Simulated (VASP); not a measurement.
## Ba: single point with PBEsol

The system is Ba.

```
Ba
1.0
     4.03525    0.00000    0.00000
     0.00000    4.03525    0.00000
     0.00000    0.00000    3.97648
Ba
1
Direct
  0.00000 0.00000 0.00000
```

This cell differs from its parent crystal: strain +0.030 along x and y, +0.015 along z.

```
Program             : VASP 6.6.1
Task                : single point
Functional          : PBEsol
Potentials or basis : VASP PAW PBE potentials, release 64 (Ba_sv)
Cutoff              : 500 eV
k mesh              : 12 × 12 × 12
Occupations         : gaussian, width 0.15 eV
Spin                : no spin polarisation
```

```json
{
  "Pressure": "-0.9 GPa",
  "Band gap on the k mesh": "zero (bands 5 and 6 overlap by 0.13 eV)"
}
```

Stress tensor (GPa, compression positive):
```
-1.01  0.00  0.00
 0.00 -1.01  0.00
 0.00  0.00 -0.62
```

Levels at points of the mesh, in eV from the Fermi level:
```tsv
k point	band 2	band 3	band 4	band 5	band 6	band 7	band 8	band 9
(0.00, 0.00, 0.00)	-14.05	-14.05	-14.02	-2.59	0.03	0.04	4.60	4.69
(0.50, 0.00, 0.00)	-14.65	-14.00	-13.96	-0.81	0.55	0.69	2.51	2.64
(0.50, 0.50, 0.00)	-14.57	-14.57	-13.91	-0.89	0.53	3.09	3.09	3.09
(0.00, 0.00, 0.50)	-14.69	-13.99	-13.99	-0.74	0.62	0.75	2.46	2.46
(0.50, 0.00, 0.50)	-14.61	-14.55	-13.93	-0.91	0.62	2.91	3.00	3.16
(0.50, 0.50, 0.50)	-14.53	-14.48	-14.48	-0.03	-0.03	0.06	3.93	6.13
```

Run time: 72 s on 1 thread of Intel(R) Xeon(R) Processor (Emerald Rapids), with other jobs on the host, peak memory 0.26 GiB.

Caveat: the cell differs from its parent crystal (strain +0.030 along x and y, +0.015 along z); the PAW data sets were made with another functional, which shifts forces and pressure a little; spin-orbit coupling is left out, which moves the levels of the heavy elements.
